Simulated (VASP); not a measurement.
A run of VASP 6.6.1:

INCAR

```
ALGO = Normal
EDIFF = 1E-6
ENCUT = 500
GGA = CA
GGA_COMPAT = F
ISIF = 2
ISMEAR = 0
LASPH = T
LCHARG = F
LREAL = F
LWAVE = F
NBANDS = 12
NELM = 120
PREC = Accurate
SIGMA = 0.1
```

The input KPOINTS:

```
k-points
0
Gamma
  8 8 8
```

File POSCAR:

```
Nb
1.0
   -1.6267284720      1.6267284720      1.6267284720
    1.6267284720     -1.6267284720      1.6267284720
    1.6267284720      1.6267284720     -1.6267284720
Nb
1
Direct
    0.0000000000      0.0000000000      0.0000000000
```

Potentials or basis: VASP PAW LDA potentials, release 64 (Nb_sv).

Run with:

```console
$ cat potpaw_LDA.64/Nb_sv/POTCAR > POTCAR
$ mpirun -np 1 vasp_std > vasp.out
```

Hardware: 1 thread of Intel Xeon 8481C, with other jobs on the host.

Q: How long does it take, and how much memory?

A: Wall time 5 s on 1 thread of Intel Xeon 8481C, with other jobs on the host, peak memory 0.12 GiB. Counts: scf iterations 12, k points 29.
